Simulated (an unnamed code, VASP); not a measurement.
**Ba2Ir: VASP beside the unnamed code**

```
CELL_PARAMETERS angstrom
5.37734 0.00000 0.00000
-2.68867 4.65692 0.00000
0.00000 0.00000 3.36798
ATOMIC_POSITIONS crystal
Ba 0.33333 0.66667 0.50000
Ba 0.66667 0.33333 0.50000
Ir 0.00000 0.00000 0.00000
```

Alike in both runs: functional PBE; k mesh 6 × 6 × 4; occupations gaussian, width 0.1 eV; no spin polarisation.

The unnamed code relaxed the structure, and its values are those at the end. VASP's run is a single point on that final structure, the one shown.

|  | VASP | unnamed code |
| --- | --- | --- |
| version | VASP 6.6.1 | unnamed code |
| potentials or method | VASP PAW PBE potentials, release 64 (Ba_sv, Ir) | scalar-relativistic, plane waves, PAW |
| plane-wave cutoff (eV) | 520 | 420 |
| valence electrons in the cell | 29 | 37 |

VASP gave:

| Property | Result |
| --- | --- |
| gap on the k mesh at the Fermi level (eV) | none |
| pressure (GPa) | 2.4 |

Task: Estimate the unnamed code's values.

Result: gap on the k mesh at the Fermi level (eV): none; pressure (GPa): 0.2.

A gap of «none» marks a metal or a gap that the smearing closes. VASP's potentials hold 29 valence electrons a cell and the unnamed code's 37, so a difference there can come from the potentials and not from the codes.

The k mesh is coarse, so the values compare programs but aren't converged. Neither program's run includes spin-orbit coupling.

Run times:

- unnamed code: 39 s of wall time on 1 thread of an Arm Neoverse V2, started by `dft run input.yaml --threads 1 --pin off --max-ram 2560MiB --backend cpu --events-out ev --progress --plain --runs-dir out`.

Each time is that of a single run on a host shared with other jobs, which can slow it. The unnamed code's time covers its whole relaxation, of 12 steps. The unnamed code was a development build. These times show the scale of the cost.
